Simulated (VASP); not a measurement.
# BaTiO3 (P4mm) in VASP: settings compared, part 2 of 2

VASP 6.6.1.

### 3 Single point, PBEsol

This run uses another cell than the first one, of 12.23 Å³/atom.

INCAR reads:

```
ALGO = Normal
EDIFF = 1E-6
ENCUT = 1340
GGA = PS
GGA_COMPAT = False
ISIF = 2
ISMEAR = -1
LASPH = True
LCHARG = False
LREAL = False
LWAVE = False
NBANDS = 28
NELM = 120
PREC = Accurate
SIGMA = 0.05
```

KPOINTS reads:

```
k-points
0
Gamma
  7 7 7
```

POSCAR reads:

```
BaTiO3
1.0
    3.9303649382      0.0000000000      0.0000000000
    0.0000000000      3.9303649382      0.0000000000
    0.0000000000      0.0000000000      3.9590887830
Ba Ti O
1 1 3
Direct
    0.0000000000      0.0000000000      0.0031727001
    0.5000000000      0.5000000000      0.4926329948
    0.0000000000      0.5000000000      0.5142455396
    0.5000000000      0.0000000000      0.5142455396
    0.5000000000      0.5000000000      0.0187032258
```

Potentials or basis: VASP PAW PBE potentials, release 64 (Ba_sv, Ti_sv, O_h).

Started as:

```sh
> cat potpaw_PBE.64/Ba_sv/POTCAR potpaw_PBE.64/Ti_sv/POTCAR potpaw_PBE.64/O_h/POTCAR > POTCAR
> mpirun -np 1 vasp_std > vasp.out
```

OUTCAR:

```text
EDIFF = 1E-6
   ENCUT = 1340
   GGA = PS
   ISIF = 2
   ISMEAR = -1
   LASPH = True
   LREAL = False
   NELM = 120
   PREC = Accurate

 ion  position               nearest neighbor table
   1  0.000  0.000  0.003-   3 2.76   4 2.76   3 2.76   4 2.76   5 2.78   5 2.78   5 2.78   5 2.78
                             4 2.82   3 2.82   4 2.82   3 2.82   2 3.39   2 3.39   2 3.39   2 3.39
   2  0.500  0.500  0.493-   5 1.88   4 1.97   3 1.97   4 1.97   3 1.97   5 2.08   1 3.39   1 3.39
                             1 3.39   1 3.39   1 3.44   1 3.44   1 3.44   1 3.44
   3  0.000  0.500  0.514-   2 1.97   2 1.97   1 2.76   1 2.76   1 2.82   1 2.82
   4  0.500  0.000  0.514-   2 1.97   2 1.97   1 2.76   1 2.76   1 2.82   1 2.82
   5  0.500  0.500  0.019-   2 1.88   2 2.08   1 2.78   1 2.78   1 2.78   1 2.78

  LATTYP: Found a simple tetragonal cell.
 ALAT       =     3.9303649382
 C/A-ratio  =     1.0073081877

  Lattice vectors:

 A1 = (   3.9303649382,   0.0000000000,   0.0000000000)
 A2 = (   0.0000000000,   3.9303649382,   0.0000000000)
 A3 = (   0.0000000000,   0.0000000000,   3.9590887830)

Analysis of symmetry for initial positions (statically):
=====================================================================
 Subroutine PRICEL returns:
 Original cell was already a primitive cell.

 Routine SETGRP: Setting up the symmetry group for a
 simple tetragonal supercell.

 Subroutine GETGRP returns: Found  8 space group operations
 (whereof  8 operations were pure point group operations)
 out of a pool of 16 trial point group operations.

The static configuration has the point symmetry C_4v.

Analysis of symmetry for dynamics (positions and initial velocities):
=====================================================================
 Subroutine PRICEL returns:
 Original cell was already a primitive cell.

 Routine SETGRP: Setting up the symmetry group for a
 simple tetragonal supercell.

 Subroutine GETGRP returns: Found  8 space group operations
 (whereof  8 operations were pure point group operations)
 out of a pool of 16 trial point group operations.

The dynamic configuration has the point symmetry C_4v.

 Subroutine INISYM returns: Found  8 space group operations
 (whereof  8 operations are pure point group operations),
 and found     1 'primitive' translations

----------------------------------------------------------------------------------------

                                     Primitive cell

  volume of cell :      61.1591

  direct lattice vectors                    reciprocal lattice vectors
     3.930364938  0.000000000  0.000000000     0.254429300  0.000000000  0.000000000
     0.000000000  3.930364938  0.000000000     0.000000000  0.254429300  0.000000000
     0.000000000  0.000000000  3.959088783     0.000000000  0.000000000  0.252583373

  length of vectors
     3.930364938  3.930364938  3.959088783     0.254429300  0.254429300  0.252583373

  position of ions in fractional coordinates (direct lattice)
     0.000000000  0.000000000  0.003172700
     0.500000000  0.500000000  0.492632995
     0.000000000  0.500000000  0.514245540
     0.500000000  0.000000000  0.514245540
     0.500000000  0.500000000  0.018703226

  ion indices of the primitive-cell ions
   primitive index   ion index
[... 31 lines left out ...]

 Following reciprocal coordinates:
            Coordinates               Weight
  0.000000  0.000000  0.000000      1.000000
  0.142857  0.000000  0.000000      4.000000
  0.285714  0.000000  0.000000      4.000000
  0.428571  0.000000  0.000000      4.000000
  0.142857  0.142857  0.000000      4.000000
  0.285714  0.142857  0.000000      8.000000
[... 16 lines left out ...]
  0.285714  0.000000  0.285714      8.000000
  0.428571  0.000000  0.285714      8.000000
 [... further k-points ...]
   k-points           NKPTS =     40   k-points in BZ     NKDIM =     40   number of bands    NBANDS=     28
   number of dos      NEDOS =    301   number of ions     NIONS =      5
   total plane-waves  NPLWV = 110592
   dimension x,y,z NGX =    48 NGY =   48 NGZ =   48
   dimension x,y,z NGXF=    96 NGYF=   96 NGZF=   96
   ions per type =               1   1   3
   NGX,Y,Z   is equivalent  to a cutoff of  20.30, 20.30, 20.16 a.u.
   NGXF,Y,Z  is equivalent  to a cutoff of  40.61, 40.61, 40.31 a.u.
 SYSTEM =  unknown system
   PREC   = accura    normal or accurate (medium, high low for compatibility)
   ISTART =      0    job   : 0-new  1-cont  2-samecut
   ICHARG =      2    charge: 1-file 2-atom 10-const
   ISPIN  =      1    spin polarized calculation?
   LNONCOLLINEAR =      F non collinear calculations
   LSORBIT =      F    spin-orbit coupling
   LASPH  =      T    aspherical Exc in radial PAW
   ENCUT  = 1340.0 eV  98.49 Ry    9.92 a.u.  11.73 11.73 11.82*2*pi/ulx,y,z
   NELM   =    120;   NELMIN=  2; NELMDL= -5     # of ELM steps
   EDIFF  = 0.1E-05   stopping-criterion for ELM
   LREAL  =      F    real-space projection
   EDIFFG = 0.1E-04   stopping-criterion for IOM
   NSW    =      0    number of steps for IOM
   IBRION =     -1    ionic relax: 0-MD 1-quasi-New 2-CG
   NFREE  =      0    steps in history (QN), initial steepest desc. (CG)
   ISIF   =      2    stress and relaxation
   ISYM   =      2    0-nonsym 1-usesym 2-fastsym
   POTIM  = 0.5000    time-step for ionic-motion
   TEBEG  =    0.0;   TEEND  =   0.0 temperature during run
   PSTRESS=    0.0 pullay stress
   NELECT =      40.0000    total number of electrons
   NUPDOWN=      -1.0000    fix difference up-down
   EMIN   =  10.00;   EMAX   =-10.00  energy-range for DOS
   EFERMI =   0.00;   METHOD = LEGACY
   ISMEAR =    -1;   SIGMA  =   0.05  broadening in eV -4-tet -1-fermi 0-gaus
   EFERMI_NEDOS =   21; number of points for ismear=-14 and -15
   IALGO  =     38    algorithm
   IMIX   =      4    mixing-type and parameters
     AMIX     =   0.40;   BMIX     =  1.00
     AMIX_MAG =   1.60;   BMIX_MAG =  1.00
  volume/ion in A,a.u.               =      12.23        82.54
  Fermi-wavevector in a.u.,A,eV,Ry     =   1.421045  2.685386 27.475182  2.019369
  Thomas-Fermi vector in A             =   2.541896
   LORBIT       =      0    0 simple, 1 ext, 2 COOP (PROOUT), +10 PAW based schemes
   GGA     = PS    functional components
   LHFCALC =     F    Hartree Fock is set to
   AEXX    =    0.0000 exact exchange contribution
   IVDW    =     0    specifies the selected vdW correction
   LEPSILON=     F    determine dielectric tensor
   LRPA    =     F    only Hartree local field effects (RPA)
 non-spin polarized calculation
  energy-cutoff  :     1340.00
  volume of cell :       61.16
 maximum number of plane-waves:      6852
 NGX is ok and might be reduce to    48

 number of electron      40.0000003 magnetization

 Free energy of the ion-electron system (eV)
  ---------------------------------------------------
  ext. energy  EPLUGINS =         0.00000000
  ---------------------------------------------------
  free energy    TOTEN  =       -41.96466944 eV

  energy without entropy =      -41.96466944  energy(sigma->0) =      -41.96466944

 E-fermi :   5.3817     XC(G=0): -11.7695

 val. band max:        4.3700672082   @ k =   0.4286   0.4286   0.4286
 cond. band min:       6.2857586022   @ k =   0.0000   0.0000   0.0000
 fundamental gap:      1.9156913941
 Fermi energy:         5.3816639696

 k-point     1 :       0.0000    0.0000    0.0000
  band No.  band energies     occupation
      1     -51.6630      2.00000
      2     -28.0441      2.00000
      3     -28.0174      2.00000
      4     -28.0174      2.00000
      5     -20.2307      2.00000
      6     -12.4760      2.00000
[... 733 lines left out ...]
     27      13.1522      0.00000
     28      13.5722      0.00000

 [... further k-points ...]

------------------------ aborting loop because EDIFF is reached ----------------------------------------

  FORCE on cell =-STRESS in cart. coord.  units (eV):
  Direction    XX          YY          ZZ          XY          YZ          ZX
  --------------------------------------------------------------------------------------
  -------------------------------------------------------------------------------------
  Total        2.6938668      2.6938668      2.6849610      0.0000000      0.0000000      0.0000000
  in kB       70.5709085     70.5709085     70.3376049      0.0000000      0.0000000      0.0000000
  external PRESSURE =      70.4931407 kB  Pullay stress =       0.0000000 kB

 VOLUME and BASIS-vectors are now :
 -----------------------------------------------------------------------------
  energy-cutoff  :     1340.00
  volume of cell :       61.16
      direct lattice vectors                 reciprocal lattice vectors
     3.930364938  0.000000000  0.000000000     0.254429300  0.000000000  0.000000000
     0.000000000  3.930364938  0.000000000     0.000000000  0.254429300  0.000000000
     0.000000000  0.000000000  3.959088783     0.000000000  0.000000000  0.252583373

 POSITION                                       TOTAL-FORCE (eV/Angst)
 -----------------------------------------------------------------------------------
      0.00000      0.00000      0.01256         0.000000     -0.000000      0.025302
      1.96518      1.96518      1.95038         0.000000     -0.000000      0.007598
      0.00000      1.96518      2.03594         0.000000      0.000000     -0.011145
      1.96518      0.00000      2.03594         0.000000     -0.000000     -0.011145
      1.96518      1.96518      0.07405         0.000000      0.000000     -0.010611
 -----------------------------------------------------------------------------------
    total drift:                                0.000000      0.000000      0.000111

  FREE ENERGIE OF THE ION-ELECTRON SYSTEM (eV)
  ---------------------------------------------------
  free  energy   TOTEN  =       -41.9646694359 eV

  energy  without entropy=      -41.9646694354  energy(sigma->0) =      -41.96466944
```

OSZICAR:

```text
N       E                     dE             d eps       ncg     rms          rms(c)
DAV:   1     0.675666772297E+03    0.67567E+03   -0.36212E+04  2240   0.316E+03
DAV:   2     0.744589477712E+02   -0.60121E+03   -0.57520E+03  2308   0.657E+02
DAV:   3    -0.439134048339E+02   -0.11837E+03   -0.11069E+03  3412   0.215E+02
DAV:   4    -0.516479006157E+02   -0.77345E+01   -0.77060E+01  2920   0.535E+01
DAV:   5    -0.519757962996E+02   -0.32790E+00   -0.32760E+00  3488   0.104E+01    0.243E+01
DAV:   6    -0.420066629239E+02    0.99691E+01   -0.49622E+01  3228   0.673E+01    0.984E+00
DAV:   7    -0.420881273623E+02   -0.81464E-01   -0.89157E+00  3116   0.210E+01    0.730E+00
DAV:   8    -0.419549614428E+02    0.13317E+00   -0.92594E-01  2776   0.902E+00    0.276E+00
DAV:   9    -0.419811955497E+02   -0.26234E-01   -0.22702E-01  3076   0.323E+00    0.119E+00
DAV:  10    -0.419668578123E+02    0.14338E-01   -0.98559E-02  2920   0.277E+00    0.478E-01
DAV:  11    -0.419648185952E+02    0.20392E-02   -0.87346E-03  3520   0.779E-01    0.774E-02
DAV:  12    -0.419646823209E+02    0.13627E-03   -0.96725E-04  2636   0.248E-01    0.442E-02
DAV:  13    -0.419646767521E+02    0.55688E-05   -0.16847E-04  3012   0.130E-01    0.208E-02
DAV:  14    -0.419646709059E+02    0.58462E-05   -0.52468E-05  3452   0.623E-02    0.131E-02
DAV:  15    -0.419646695199E+02    0.13860E-05   -0.10670E-05  2944   0.275E-02    0.386E-03
DAV:  16    -0.419646694359E+02    0.84045E-07   -0.95641E-07  1632   0.102E-02
   1 F= -.41964669E+02 E0= -.41964669E+02  d E =-.464509E-09
```

stdout:

```text
POSCAR found type information on POSCAR BaTiO
 POSCAR found :  3 types and       5 ions
 scaLAPACK will be used
 -----------------------------------------------------------------------------
|                                                                             |
|                                                                             |
|     You enforced a specific xc type in the INCAR file but a different       |
|     I HOPE YOU KNOW WHAT YOU ARE DOING!                                     |
|                                                                             |
 -----------------------------------------------------------------------------

 LDA part: xc-table for (Slater+PW92), standard interpolation
 POSCAR, INCAR and KPOINTS ok, starting setup
 FFT: planning ... GRIDC
 FFT: planning ... GRID_SOFT
 FFT: planning ... GRID
 WAVECAR not read
 entering main loop
```

Run time: 3.3 min. Hardware: 1 thread of Intel Xeon Platinum 8259CL at 2.50GHz (Skylake/Cascade Lake), shared host; peak memory 0.51 GiB.

What came out:

```
Free energy            : -41.9647 eV
Pressure               : 7.0 GPa
Largest force          : 0.025 eV/Å
Band gap on the k mesh : 1.92 eV (least direct gap 2.04 eV)
```

Forces in eV/Å, atoms in the order of the input:
```
Ba   0.000  0.000  0.025
Ti   0.000  0.000  0.008
O    0.000  0.000 -0.011
O    0.000  0.000 -0.011
O    0.000  0.000 -0.011
```

Levels at points of the mesh, in eV from the valence-band top:
| k point | band 16 | band 17 | band 18 | band 19 | band 20 | band 21 | band 22 | band 23 | band 24 | band 25 |
| --- | --- | --- | --- | --- | --- | --- | --- | --- | --- | --- |
| (0.00, 0.00, 0.00) | -1.20 | -1.14 | -0.13 | -0.12 | -0.12 | 1.92 | 2.08 | 2.08 | 4.44 | 4.48 |

Caveat: the cell stands under pressure; the PAW data sets were made with another functional, which shifts forces and pressure a little; spin-orbit coupling is left out, which moves the levels of the heavy elements. As with any semilocal functional, this PBEsol gap is likely too small.
